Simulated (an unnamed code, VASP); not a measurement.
## As: VASP beside the unnamed code

File INCAR:

```
PREC = Accurate
ENCUT = 520
EDIFF = 1E-7
ISMEAR = -1
SIGMA = 0.05
LREAL = F
LASPH = T
NELM = 100
ALGO = Normal
ISIF = 2
LWAVE = F
LCHARG = F
NBANDS = 12
```

Contents of KPOINTS:

```
regular mesh
0
Gamma
  13 13 13
```

Contents of POSCAR:

```
As
1.0
    1.9173444466      1.1069793324      3.4857700000
   -1.9173444466      1.1069793324      3.4857700000
    0.0000000000     -2.2139586648      3.4857700000
As
2
Direct
    0.2275400000      0.2275400000      0.2275400000
    0.7724600000      0.7724600000      0.7724600000
```

Input for the unnamed code:

```yaml
crystal:
  lattice:
    - [1.9173444466, 1.1069793324, 3.48577]
    - [-1.9173444466, 1.1069793324, 3.48577]
    - [0.0, -2.2139586648, 3.48577]
  atoms:
    - { symbol: As, position: [0.22754, 0.22754, 0.22754] }
    - { symbol: As, position: [0.77246, 0.77246, 0.77246] }
kpoints:
  mp_grid: { grid: [13, 13, 13] }
  band_path:
    path:
      - [0.0, 0.0, 0.0]
      - [0.5, 0.5, 0.5]
      - [0.7660991227, 0.2339008773, 0.5]
      - [0.5, -0.2339008773, 0.2339008773]
      - [0.5, 0.0, 0.0]
      - [0.0, 0.0, 0.0]
      - [0.3669504386, -0.3669504386, 0.0]
      - [0.6330495614, 0.0, 0.3669504386]
      - [0.5, 0.0, 0.5]
    npoints: 5
scf:
  occupations: { method: fermi_dirac, width: 0.05 }
hamiltonian:
  xc: lda
  pseudopotentials: { kind: all_electron, lapw: { basis_error: 0.001 } }
output:
  forces: true
  stress: true
  eigenvalues: true
```

Change from the starting cell: equal xx and yy strain of +2 %.

Alike in both runs: task single point; functional LDA; k mesh 13 × 13 × 13; occupations fermi-dirac, width 0.05 eV; no spin polarisation.

```csv
,VASP,unnamed code
version,VASP 6.6.1,unnamed code
potentials or method,"VASP PAW LDA potentials, release 64 (As), cutoff 520 eV","all-electron LAPW, scalar-relativistic"
```

```tsv
	VASP	unnamed code	unnamed code less VASP
pressure (GPa)	-4.2	-4.5	-0.31
traceless stress, the component that is largest in VASP (GPa)	0.70	0.81	+0.108
rms of the force components (eV/Å)	0.027	0.059	+0.0325
```

LDA's correlation is that of Perdew and Zunger in VASP and of Perdew and Wang (1992) in the unnamed code. Atom by atom the forces differ by 0.032 eV/Å (rms over components). The unnamed code ran all-electron here, and VASP with PAW potentials.

Run times:

|  | VASP | unnamed code |
| --- | --- | --- |
| wall time | not given | 67 s |
| run on | 1 core | 1 thread |
| processor | AMD EPYC 9R45 (Zen 5) | Arm Neoverse V1 |
| launch command | `mpirun -np 1 vasp_std > vasp.out` | `dft run input.yaml --threads 1 --pin off --max-ram 3072MiB --backend cpu --events-out ev --progress --plain --runs-dir out` |

Each run was timed once on a host shared with other jobs, which can slow it. A run may also have computed things that aren't shown. The unnamed code was a development build.
